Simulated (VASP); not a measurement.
# MnSn3 (Fm-3m) in VASP: settings compared, part 2 of 3

VASP 6.6.1.

## 3. Single point, r2SCAN

This run uses another cell than the first one, of 23.25 Å³/atom.

Input file POSCAR:

```
MnSn3
1.0
    0.0000000000      3.5962028443      3.5962028443
    3.5962028443      0.0000000000      3.5962028443
    3.5962028443      3.5962028443      0.0000000000
Sn Mn
3 1
Direct
    0.2500000000      0.2500000000      0.2500000000
    0.7500000000      0.7500000000      0.7500000000
    0.5000000000      0.5000000000      0.5000000000
    0.0000000000      0.0000000000      0.0000000000
```

Input file INCAR.step1:

```
SYSTEM = MnSn3
PREC = Accurate
ENCUT = 520
ISMEAR = 0
SIGMA = 0.1
LREAL = .FALSE.
LASPH = .TRUE.
NELM = 100
NBANDS = 36
GGA = PE
ALGO = Normal
EDIFF = 1E-4
LWAVE = .TRUE.
LCHARG = .FALSE.
```

Input file INCAR.step2:

```
SYSTEM = MnSn3
PREC = Accurate
ENCUT = 520
EDIFF = 1E-6
ISMEAR = 0
SIGMA = 0.1
LREAL = .FALSE.
LASPH = .TRUE.
NELM = 100
ALGO = Normal
ISIF = 2
LWAVE = .FALSE.
LCHARG = .FALSE.
METAGGA = R2SCAN
LMIXTAU = .TRUE.
NBANDS = 36
ISTART = 1
```

Input file KPOINTS:

```
Automatic mesh
0
G
  10 10 10
  0 0 0
```

Potentials or basis: VASP PAW PBE potentials, release 64 (Sn_d, Mn_pv).

On the command line:

```bash
> cat potpaw_PBE.64/Sn_d/POTCAR potpaw_PBE.64/Mn_pv/POTCAR > POTCAR
> cp INCAR.step1 INCAR
> mpirun -np 1 vasp_std > vasp.out
> cp INCAR.step2 INCAR
> mpirun -np 1 vasp_std > vasp.out
```

OUTCAR:

```text
SYSTEM = MnSn3
   PREC = Accurate
   ENCUT = 520
   EDIFF = 1E-6
   ISMEAR = 0
   LREAL = .FALSE.
   LASPH = .TRUE.
   NELM = 100
   ISIF = 2
   METAGGA = R2SCAN
   ISTART = 1

 ion  position               nearest neighbor table
   1  0.250  0.250  0.250-   4 3.11   4 3.11   4 3.11   3 3.11   4 3.11   3 3.11   3 3.11   3 3.11
                             2 3.60   2 3.60   2 3.60   2 3.60   2 3.60   2 3.60
   2  0.750  0.750  0.750-   3 3.11   3 3.11   3 3.11   3 3.11   4 3.11   4 3.11   4 3.11   4 3.11
                             1 3.60   1 3.60   1 3.60   1 3.60   1 3.60   1 3.60
   3  0.500  0.500  0.500-   1 3.11   1 3.11   1 3.11   1 3.11   2 3.11   2 3.11   2 3.11   2 3.11

   4  0.000  0.000  0.000-   2 3.11   2 3.11   2 3.11   1 3.11   2 3.11   1 3.11   1 3.11   1 3.11

  LATTYP: Found a face centered cubic cell.
 ALAT       =     7.1924056886

  Lattice vectors:

 A1 = (   0.0000000000,   3.5962028443,   3.5962028443)
 A2 = (   3.5962028443,   0.0000000000,   3.5962028443)
 A3 = (   3.5962028443,   3.5962028443,   0.0000000000)

Analysis of symmetry for initial positions (statically):
=====================================================================
 Subroutine PRICEL returns:
 Original cell was already a primitive cell.

 Routine SETGRP: Setting up the symmetry group for a
 face centered cubic supercell.

 Subroutine GETGRP returns: Found 48 space group operations
 (whereof 48 operations were pure point group operations)
 out of a pool of 48 trial point group operations.

The static configuration has the point symmetry O_h .

Analysis of symmetry for dynamics (positions and initial velocities):
=====================================================================
 Subroutine PRICEL returns:
 Original cell was already a primitive cell.

 Routine SETGRP: Setting up the symmetry group for a
 face centered cubic supercell.

 Subroutine GETGRP returns: Found 48 space group operations
 (whereof 48 operations were pure point group operations)
 out of a pool of 48 trial point group operations.

The dynamic configuration has the point symmetry O_h .

 Subroutine INISYM returns: Found 48 space group operations
 (whereof 48 operations are pure point group operations),
 and found     1 'primitive' translations

----------------------------------------------------------------------------------------

                                     Primitive cell

  volume of cell :      93.0170

  direct lattice vectors                    reciprocal lattice vectors
     0.000000000  3.596202844  3.596202844    -0.139035539  0.139035539  0.139035539
     3.596202844  0.000000000  3.596202844     0.139035539 -0.139035539  0.139035539
     3.596202844  3.596202844  0.000000000     0.139035539  0.139035539 -0.139035539

  length of vectors
     5.085798835  5.085798835  5.085798835     0.240816617  0.240816617  0.240816617

  position of ions in fractional coordinates (direct lattice)
     0.250000000  0.250000000  0.250000000
     0.750000000  0.750000000  0.750000000
     0.500000000  0.500000000  0.500000000
     0.000000000  0.000000000  0.000000000

  ion indices of the primitive-cell ions
   primitive index   ion index
                 1           1
                 2           2
                 3           3
                 4           4

----------------------------------------------------------------------------------------

 KPOINTS: Automatic mesh

Automatic generation of k-mesh.
 Grid dimensions read from file:
 generate k-points for:   10   10   10

 Generating k-lattice:

  Cartesian coordinates                     Fractional coordinates (reciprocal lattice)
    -0.013903554  0.013903554  0.013903554     0.100000000  0.000000000  0.000000000
     0.013903554 -0.013903554  0.013903554     0.000000000  0.100000000  0.000000000
     0.013903554  0.013903554 -0.013903554     0.000000000  0.000000000  0.100000000

  Length of vectors
     0.024081662  0.024081662  0.024081662

  Shift w.r.t. Gamma in fractional coordinates (k-lattice)
     0.000000000  0.000000000  0.000000000

 Subroutine IBZKPT returns following result:
 ===========================================

 Found     47 irreducible k-points:

 Following reciprocal coordinates:
            Coordinates               Weight
  0.000000  0.000000  0.000000      1.000000
  0.100000  0.000000  0.000000      8.000000
  0.200000  0.000000  0.000000      8.000000
  0.300000  0.000000  0.000000      8.000000
  0.400000  0.000000  0.000000      8.000000
  0.500000  0.000000  0.000000      4.000000
[... 16 lines left out ...]
  0.300000  0.300000  0.000000      6.000000
  0.400000  0.300000  0.000000     24.000000
 [... further k-points ...]
   k-points           NKPTS =     47   k-points in BZ     NKDIM =     47   number of bands    NBANDS=     36
   number of dos      NEDOS =    301   number of ions     NIONS =      4
   total plane-waves  NPLWV =  64000
   dimension x,y,z NGX =    40 NGY =   40 NGZ =   40
   dimension x,y,z NGXF=    80 NGYF=   80 NGZF=   80
   ions per type =               3   1
   NGX,Y,Z   is equivalent  to a cutoff of  13.08, 13.08, 13.08 a.u.
   NGXF,Y,Z  is equivalent  to a cutoff of  26.15, 26.15, 26.15 a.u.
 SYSTEM =  MnSn3
   PREC   = accura    normal or accurate (medium, high low for compatibility)
   ISTART =      1    job   : 0-new  1-cont  2-samecut
   ICHARG =      0    charge: 1-file 2-atom 10-const
   ISPIN  =      1    spin polarized calculation?
   LNONCOLLINEAR =      F non collinear calculations
   LSORBIT =      F    spin-orbit coupling
   LASPH  =      T    aspherical Exc in radial PAW
   ENCUT  =  520.0 eV  38.22 Ry    6.18 a.u.   9.46  9.46  9.46*2*pi/ulx,y,z
   NELM   =    100;   NELMIN=  2; NELMDL=  0     # of ELM steps
   EDIFF  = 0.1E-05   stopping-criterion for ELM
   LREAL  =      F    real-space projection
   EDIFFG = 0.1E-04   stopping-criterion for IOM
   NSW    =      0    number of steps for IOM
   IBRION =     -1    ionic relax: 0-MD 1-quasi-New 2-CG
   NFREE  =      0    steps in history (QN), initial steepest desc. (CG)
   ISIF   =      2    stress and relaxation
   ISYM   =      2    0-nonsym 1-usesym 2-fastsym
   POTIM  = 0.5000    time-step for ionic-motion
   TEBEG  =    0.0;   TEEND  =   0.0 temperature during run
   PSTRESS=    0.0 pullay stress
   NELECT =      55.0000    total number of electrons
   NUPDOWN=      -1.0000    fix difference up-down
   EMIN   =  10.00;   EMAX   =-10.00  energy-range for DOS
   EFERMI =   0.00;   METHOD = LEGACY
   ISMEAR =     0;   SIGMA  =   0.10  broadening in eV -4-tet -1-fermi 0-gaus
   EFERMI_NEDOS =   21; number of points for ismear=-14 and -15
   IALGO  =     38    algorithm
   IMIX   =      4    mixing-type and parameters
     AMIX     =   0.40;   BMIX     =  1.00
     AMIX_MAG =   1.60;   BMIX_MAG =  1.00
  volume/ion in A,a.u.               =      23.25       156.93
  Fermi-wavevector in a.u.,A,eV,Ry     =   1.374068  2.596612 25.688654  1.888063
  Thomas-Fermi vector in A             =   2.499528
   LORBIT       =      0    0 simple, 1 ext, 2 COOP (PROOUT), +10 PAW based schemes
   METAGGA = R2SCAN    functional components
   LHFCALC =     F    Hartree Fock is set to
   AEXX    =    0.0000 exact exchange contribution
   IVDW    =     0    specifies the selected vdW correction
   LEPSILON=     F    determine dielectric tensor
   LRPA    =     F    only Hartree local field effects (RPA)
 non-spin polarized calculation
 Gauss-broadening in eV      SIGMA  =   0.10
  energy-cutoff  :      520.00
  volume of cell :       93.02
 maximum number of plane-waves:      2533
 NGX is ok and might be reduce to    40
   NGX = 19   NGY = 19   NGZ = 19

 number of electron      55.0000019 magnetization

 Free energy of the ion-electron system (eV)
  ---------------------------------------------------
  ext. energy  EPLUGINS =         0.00000000
  ---------------------------------------------------
  free energy    TOTEN  =       -84.91845646 eV

  energy without entropy =      -84.87202502  energy(sigma->0) =      -84.89524074

 E-fermi :   8.0964     XC(G=0): -11.8246

 val. band max:        8.0717930308   @ k =   0.4000   0.3000   0.1000
 cond. band min:       8.1010221660   @ k =   0.2000   0.1000   0.0000
 fundamental gap:      0.0292291352
 Fermi energy:         8.0964327311

 k-point     1 :       0.0000    0.0000    0.0000
  band No.  band energies     occupation
      1     -41.0618      2.00000
      2     -41.0618      2.00000
      3     -41.0616      2.00000
      4     -14.1411      2.00000
      5     -14.1411      2.00000
      6     -14.1411      2.00000
[... 925 lines left out ...]
     35      14.0407      0.00000
     36      14.6568      0.00000

 [... further k-points ...]
[... 5 lines left out ...]
  --------------------------------------------------------------------------------------
  -------------------------------------------------------------------------------------
  Total       -3.4344955     -3.4344955     -3.4344955      0.0000000     -0.0000000      0.0000000
  in kB      -59.1576622    -59.1576622    -59.1576622      0.0000000     -0.0000000      0.0000000
  external PRESSURE =     -59.1576622 kB  Pullay stress =       0.0000000 kB

 VOLUME and BASIS-vectors are now :
 -----------------------------------------------------------------------------
  energy-cutoff  :      520.00
  volume of cell :       93.02
      direct lattice vectors                 reciprocal lattice vectors
     0.000000000  3.596202844  3.596202844    -0.139035539  0.139035539  0.139035539
     3.596202844  0.000000000  3.596202844     0.139035539 -0.139035539  0.139035539
     3.596202844  3.596202844  0.000000000     0.139035539  0.139035539 -0.139035539

 POSITION                                       TOTAL-FORCE (eV/Angst)
 -----------------------------------------------------------------------------------
      1.79810      1.79810      1.79810        -0.000000     -0.000000     -0.000000
      5.39430      5.39430      5.39430         0.000000      0.000000      0.000000
      3.59620      3.59620      3.59620        -0.000000     -0.000000      0.000000
      0.00000      0.00000      0.00000         0.000000     -0.000000      0.000000
 -----------------------------------------------------------------------------------
    total drift:                               -0.000000      0.000000      0.000000

  FREE ENERGIE OF THE ION-ELECTRON SYSTEM (eV)
  ---------------------------------------------------
  free  energy   TOTEN  =       -84.9184564597 eV

  energy  without entropy=      -84.8720250182  energy(sigma->0) =      -84.89524074
```

It took 14 min on 1 thread of AMD EPYC 7R13 (Zen 3), shared host; peak memory 0.31 GiB.

Results:

```
Free energy            : -84.9185 eV
Pressure               : -5.9 GPa
Band gap on the k mesh : zero (an odd number of electrons rules out a gap without spin polarisation)
```

Levels at points of the mesh, in eV from the Fermi level:
| k point | band 23 | band 24 | band 25 | band 26 | band 27 | band 28 | band 29 | band 30 | band 31 | band 32 |
| --- | --- | --- | --- | --- | --- | --- | --- | --- | --- | --- |
| (0.00, 0.00, 0.00) | -2.31 | -2.31 | -0.88 | -0.88 | -0.88 | -0.31 | -0.31 | 1.50 | 1.50 | 1.50 |
| (0.50, 0.00, 0.00) | -2.94 | -1.61 | -0.89 | -0.89 | -0.37 | -0.37 | 0.78 | 0.81 | 0.81 | 3.44 |
| (0.50, 0.50, 0.00) | -4.27 | -2.48 | -0.43 | -0.43 | -0.16 | 0.14 | 0.50 | 4.13 | 4.26 | 4.26 |

Caveat: the cell stands under tension; the PAW data sets were made with another functional, which shifts forces and pressure a little; spin-orbit coupling is left out, which moves the levels of the heavy elements; the run has no spin polarisation.

[end of part 2 of 3]

The gap in the log of VASP goes by the Fermi energy; the results here count the filled bands.